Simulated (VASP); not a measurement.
Here is a VASP 6.6.1 calculation.

The input INCAR:

```
  PREC = Accurate
  ENCUT = 520
  EDIFF = 1E-8
  ISMEAR = 0
  SIGMA = 0.01
  LREAL = False
  LASPH = True
  NELM = 80
  ALGO = Normal
  ISIF = 2
  LWAVE = False
  LCHARG = False
  GGA = PE
  NBANDS = 35
  IBRION = 8
  NSW = 1
  LEPSILON = True
```

The input KPOINTS:

```
regular mesh
0
Gamma
  4 4 4
```

Contents of POSCAR:

```
Al2O3
1.0
    2.3801000000      1.3741513760      4.3311000000
   -2.3801000000      1.3741513760      4.3311000000
    0.0000000000     -2.7483027510      4.3311000000
Al O
4 6
Direct
    0.1478400000      0.1478400000      0.1478400000
    0.3521600000      0.3521600000      0.3521600000
    0.6478400000      0.6478400000      0.6478400000
    0.8521600000      0.8521600000      0.8521600000
    0.0562400000      0.7500000000      0.4437600000
    0.2500000000      0.5562400000      0.9437600000
    0.4437600000      0.0562400000      0.7500000000
    0.5562400000      0.9437600000      0.2500000000
    0.7500000000      0.4437600000      0.0562400000
    0.9437600000      0.2500000000      0.5562400000
```

Potentials or basis: VASP PAW PBE potentials, release 64 (Al, O).

Command:

```console
$ cat potpaw_PBE.64/Al/POTCAR potpaw_PBE.64/O/POTCAR > POTCAR
$ mpirun -np 1 vasp_std > vasp.out
```

(1) What does it give for the electronic dielectric tensor (diagonal)?

(2) Estimate the Born charges (mean of the diagonal).

(3) What does it give for the highest phonon frequency at Γ, LO-TO splitting left out?

Results:

(1) 3.24, 3.24, 3.20.

(2) Al +2.95; O -1.97 e.

(3) 751 cm⁻¹.

Caveat: the k points lie up to 0.40 Å⁻¹ apart; the cell stands under pressure or tension, which shifts response properties.

The PBE phonon run behind this took 34 min (wall time) on one MPI rank of AMD EPYC 7R43 (Zen 3). The host was shared, so the time is rough.
